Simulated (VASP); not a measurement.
# Ga4SbAs3 (P-4m2) in VASP: further runs, part 2 of 2

VASP 6.6.1. Earlier steps stand in the parts before.

### 4 Single point, r2SCAN

File POSCAR:

```
Ga4SbAs3
1.0
    4.0964439607      0.0000000000      0.0000000000
    0.0000000000      4.0964439607      0.0000000000
    0.0000000000      0.0000000000     11.5381501036
As Ga Sb
3 4 1
Direct
    0.0000000000      0.0000000000      0.2407500745
    0.5000000000      0.5000000000      0.0000000000
    0.0000000000      0.0000000000      0.7592499255
    0.0000000000      0.5000000000      0.1202596113
    0.5000000000      0.0000000000      0.8797403887
    0.0000000000      0.5000000000      0.6387057181
    0.5000000000      0.0000000000      0.3612942819
    0.5000000000      0.5000000000      0.5000000000
```

File INCAR.step1:

```
SYSTEM = Ga4SbAs3
PREC = Accurate ; ENCUT = 550
ISMEAR = -1 ; SIGMA = 0.02
LREAL = .FALSE. ; LASPH = .TRUE.
NELM = 120 ; NBANDS = 46
GGA = PE ; ALGO = Normal
EDIFF = 1E-5 ; LWAVE = .TRUE.
LCHARG = .FALSE. ; GGA_COMPAT = .FALSE.
```

File INCAR.step2:

```
SYSTEM = Ga4SbAs3
PREC = Accurate ; ENCUT = 550
EDIFF = 1E-6 ; ISMEAR = -1
SIGMA = 0.02 ; LREAL = .FALSE.
LASPH = .TRUE. ; NELM = 120
ALGO = Normal ; ISIF = 2
LWAVE = .FALSE. ; LCHARG = .TRUE.
METAGGA = R2SCAN ; LMIXTAU = .TRUE.
LELF = .TRUE. ; LVHAR = .TRUE.
NBANDS = 46 ; ISTART = 1
GGA_COMPAT = .FALSE.
```

File KPOINTS:

```
Automatic mesh
0
G
  6 6 2
  0 0 0
```

Potentials or basis: VASP PAW PBE potentials, release 64 (As, Ga_d, Sb).

Command:

```
$ cat potpaw_PBE.64/As/POTCAR potpaw_PBE.64/Ga_d/POTCAR potpaw_PBE.64/Sb/POTCAR > POTCAR
$ cp INCAR.step1 INCAR
$ mpirun -np 1 vasp_std > vasp.out
$ cp INCAR.step2 INCAR
$ mpirun -np 1 vasp_std > vasp.out
```

OUTCAR:

```text
SYSTEM = Ga4SbAs3
   PREC = Accurate
   ENCUT = 550
   EDIFF = 1E-6
   ISMEAR = -1
   LREAL = .FALSE.
   LASPH = .TRUE.
   NELM = 120
   ISIF = 2
   METAGGA = R2SCAN
   ISTART = 1

 ion  position               nearest neighbor table
   1  0.000  0.000  0.241-   4 2.48   4 2.48   7 2.48   7 2.48
   2  0.500  0.500  0.000-   4 2.47   5 2.47   5 2.47   4 2.47
   3  0.000  0.000  0.759-   5 2.48   5 2.48   6 2.48   6 2.48
   4  0.000  0.500  0.120-   2 2.47   2 2.47   1 2.48   1 2.48
   5  0.500  0.000  0.880-   2 2.47   2 2.47   3 2.48   3 2.48
   6  0.000  0.500  0.639-   3 2.48   3 2.48   8 2.60   8 2.60
   7  0.500  0.000  0.361-   1 2.48   1 2.48   8 2.60   8 2.60
   8  0.500  0.500  0.500-   6 2.60   7 2.60   7 2.60   6 2.60

  LATTYP: Found a simple tetragonal cell.
 ALAT       =     4.0964439607
 C/A-ratio  =     2.8166258868

  Lattice vectors:

 A1 = (   4.0964439607,   0.0000000000,   0.0000000000)
 A2 = (   0.0000000000,   4.0964439607,   0.0000000000)
 A3 = (   0.0000000000,   0.0000000000,  11.5381501036)

Analysis of symmetry for initial positions (statically):
[... 187 lines left out ...]
 k-point     1 :       0.0000    0.0000    0.0000
  band No.  band energies     occupation
      1     -11.5174      2.00000
      2     -11.4652      2.00000
      3     -11.4220      2.00000
      4     -11.4220      2.00000
      5     -11.3979      2.00000
      6     -11.3979      2.00000
[... 969 lines left out ...]
     45      11.8617      0.00000
     46      12.1121      0.00000

------------------------ aborting loop because EDIFF is reached ----------------------------------------

  FORCE on cell =-STRESS in cart. coord.  units (eV):
  Direction    XX          YY          ZZ          XY          YZ          ZX
  --------------------------------------------------------------------------------------
  -------------------------------------------------------------------------------------
  Total        0.1019482      0.1019482      0.1326619      0.0000000      0.0000000     -0.0000000
  in kB        0.8436066      0.8436066      1.0977581      0.0000000      0.0000000     -0.0000000
  external PRESSURE =       0.9283238 kB  Pullay stress =       0.0000000 kB

 VOLUME and BASIS-vectors are now :
 -----------------------------------------------------------------------------
  energy-cutoff  :      550.00
  volume of cell :      193.62
      direct lattice vectors                 reciprocal lattice vectors
     4.096443961  0.000000000  0.000000000     0.244114166  0.000000000  0.000000000
     0.000000000  4.096443961  0.000000000     0.000000000  0.244114166  0.000000000
     0.000000000  0.000000000 11.538150104     0.000000000  0.000000000  0.086669006

 POSITION                                       TOTAL-FORCE (eV/Angst)
 -----------------------------------------------------------------------------------
      0.00000      0.00000      2.77781         0.000000      0.000000     -0.001137
      2.04822      2.04822      0.00000         0.000000      0.000000      0.000000
      0.00000      0.00000      8.76034        -0.000000      0.000000      0.001137
      0.00000      2.04822      1.38757         0.000000      0.000000     -0.005379
      2.04822      0.00000     10.15058         0.000000      0.000000      0.005379
      0.00000      2.04822      7.36948        -0.000000      0.000000      0.007682
      2.04822      0.00000      4.16867         0.000000      0.000000     -0.007682
      2.04822      2.04822      5.76908         0.000000     -0.000000      0.000000
 -----------------------------------------------------------------------------------
    total drift:                                0.000000      0.000000     -0.000000

  FREE ENERGIE OF THE ION-ELECTRON SYSTEM (eV)
  ---------------------------------------------------
  free  energy   TOTEN  =      -118.5402131336 eV

  energy  without entropy=     -118.5402130796  energy(sigma->0) =     -118.54021311
```

OUTCAR.step1:

```text
SYSTEM = Ga4SbAs3
   PREC = Accurate
   ENCUT = 550
   ISMEAR = -1
   LREAL = .FALSE.
   LASPH = .TRUE.
[... 1218 lines left out ...]
      0.00000      2.04822      7.36948        -0.000000      0.000000      0.007959
      2.04822      0.00000      4.16867         0.000000     -0.000000     -0.007959
      2.04822      2.04822      5.76908         0.000000     -0.000000      0.000000
 -----------------------------------------------------------------------------------
    total drift:                                0.000000      0.000000      0.000000

  FREE ENERGIE OF THE ION-ELECTRON SYSTEM (eV)
  ---------------------------------------------------
  free  energy   TOTEN  =       -31.9213957690 eV

  energy  without entropy=      -31.9209779614  energy(sigma->0) =      -31.92118687
```

Run time: 8.2 min. Hardware: 1 thread of Intel Xeon 6975P-C, shared host; peak memory 0.43 GiB.

What came out:

```yaml
Free_energy: -118.5402 eV
Pressure: 0.1 GPa
Largest_force: 0.008 eV/Å
Band_gap_on_the_k_mesh: 0.52 eV, direct
```

Forces in eV/Å, atoms in the order of the input:
```
As   0.000  0.000 -0.001
As   0.000  0.000  0.000
As   0.000  0.000  0.001
Ga   0.000  0.000 -0.005
Ga   0.000  0.000  0.005
Ga   0.000  0.000  0.008
Ga   0.000  0.000 -0.008
Sb   0.000  0.000  0.000
```

Levels at points of the mesh, in eV from the valence-band top:
| k point | band 32 | band 33 | band 34 | band 35 | band 36 | band 37 | band 38 | band 39 | band 40 | band 41 |
| --- | --- | --- | --- | --- | --- | --- | --- | --- | --- | --- |
| (0.00, 0.00, 0.00) | -1.62 | -1.62 | -0.12 | 0.00 | 0.00 | 0.52 | 1.47 | 1.55 | 1.90 | 2.07 |
| (0.50, 0.00, 0.00) | -1.63 | -1.59 | -1.30 | -1.26 | -0.51 | 0.78 | 1.17 | 2.45 | 3.05 | 4.42 |
| (0.50, 0.50, 0.00) | -3.46 | -2.93 | -2.82 | -2.82 | -2.69 | 1.53 | 1.61 | 1.61 | 1.64 | 4.59 |
| (0.00, 0.00, 0.50) | -1.98 | -1.04 | -1.04 | -0.42 | -0.42 | 1.34 | 1.39 | 2.11 | 2.19 | 2.44 |
| (0.50, 0.00, 0.50) | -2.39 | -1.64 | -1.63 | -1.61 | -0.51 | 1.78 | 1.89 | 1.97 | 2.69 | 4.18 |
| (0.50, 0.50, 0.50) | -3.25 | -3.22 | -3.22 | -3.17 | -2.97 | 2.56 | 2.56 | 2.59 | 2.64 | 2.67 |

Caveat: the PAW data sets were made with another functional, which shifts forces and pressure a little; spin-orbit coupling is left out, which moves the levels of the heavy elements. A k mesh can miss the band edges.

### 5 Single point, r2SCAN

POSCAR is that of step 4.

File INCAR.step1:

```
  PREC = Accurate
  ENCUT = 550
  ISMEAR = -1
  SIGMA = 0.02
  LREAL = F
  LASPH = T
  NELM = 120
  NBANDS = 46
  GGA = PE
  ALGO = Normal
  EDIFF = 1E-5
  LWAVE = T
  LCHARG = F
  GGA_COMPAT = F
```

File INCAR.step2:

```
  PREC = Accurate
  ENCUT = 550
  EDIFF = 1E-6
  ISMEAR = -1
  SIGMA = 0.02
  LREAL = F
  LASPH = T
  NELM = 120
  ALGO = Normal
  ISIF = 2
  LWAVE = F
  LCHARG = T
  METAGGA = R2SCAN
  LMIXTAU = T
  LELF = T
  LVHAR = T
  NBANDS = 46
  ISTART = 1
  GGA_COMPAT = F
```

File KPOINTS:

```
Automatic mesh
0
Gamma
  6 6 2
```

Command:

```
$ cat potpaw_PBE.64/As/POTCAR potpaw_PBE.64/Ga_d/POTCAR potpaw_PBE.64/Sb/POTCAR > POTCAR
$ cp INCAR.step1 INCAR
$ mpirun -np 1 vasp_std > vasp.out
$ cp INCAR.step2 INCAR
$ mpirun -np 1 vasp_std > vasp.out
```

It took 9.3 min on 1 thread of Intel Xeon 6975P-C, shared host; peak memory 0.44 GiB.

The run converged. Its results:

```yaml
Free_energy: -118.5402 eV
Pressure: 0.1 GPa
Largest_force: 0.008 eV/Å
Band_gap_on_the_k_mesh: 0.52 eV, direct
```

Forces in eV/Å, atoms in the order of the input:
```
As   0.000  0.000 -0.001
As   0.000  0.000  0.000
As   0.000  0.000  0.001
Ga   0.000  0.000 -0.005
Ga   0.000  0.000  0.005
Ga   0.000  0.000  0.008
Ga   0.000  0.000 -0.008
Sb   0.000  0.000  0.000
```

Levels at points of the mesh, in eV from the valence-band top:
```csv
k point,band 32,band 33,band 34,band 35,band 36,band 37,band 38,band 39,band 40,band 41
"(0.00, 0.00, 0.00)",-1.62,-1.62,-0.12,0.00,0.00,0.52,1.47,1.55,1.90,2.07
"(0.50, 0.00, 0.00)",-1.63,-1.59,-1.30,-1.26,-0.51,0.78,1.17,2.45,3.05,4.42
"(0.50, 0.50, 0.00)",-3.46,-2.93,-2.82,-2.82,-2.69,1.53,1.61,1.61,1.64,4.59
"(0.00, 0.00, 0.50)",-1.98,-1.04,-1.04,-0.42,-0.42,1.34,1.39,2.11,2.19,2.44
"(0.50, 0.00, 0.50)",-2.39,-1.64,-1.63,-1.61,-0.51,1.78,1.89,1.97,2.69,4.18
"(0.50, 0.50, 0.50)",-3.25,-3.22,-3.22,-3.17,-2.97,2.56,2.56,2.59,2.64,2.67
```

Caveat: the PAW data sets were made with another functional, which shifts forces and pressure a little; spin-orbit coupling is left out, which moves the levels of the heavy elements. A k mesh can miss the band edges.

### 6 The runs side by side

```csv
level,cell,cutoff (eV),gap on the mesh (eV),pressure (GPa),largest force (eV/Å)
PBE,"a = 4.096, b = 4.096, c = 11.538 Å, 8 atoms",500,0.10,2.6,0.01
PBE,"a = 4.153, b = 4.153, c = 11.712 Å, 8 atoms",500,none,0.1,-
r2SCAN,"a = 4.096, b = 4.096, c = 11.538 Å, 8 atoms",550,0.52,0.1,0.01
```

Alike in all rows: task single point; potentials or basis VASP PAW PBE potentials, release 64 (As, Ga_d, Sb); no spin polarisation; k mesh 6 × 6 × 2; smearing fermi-dirac 0.02 eV.

Caveats: spin-orbit coupling is left out, which moves the levels of the heavy elements; the PAW data sets were made with another functional, which shifts forces and pressure a little (some runs).

Absolute energies hang on the potentials; compare differences alone.
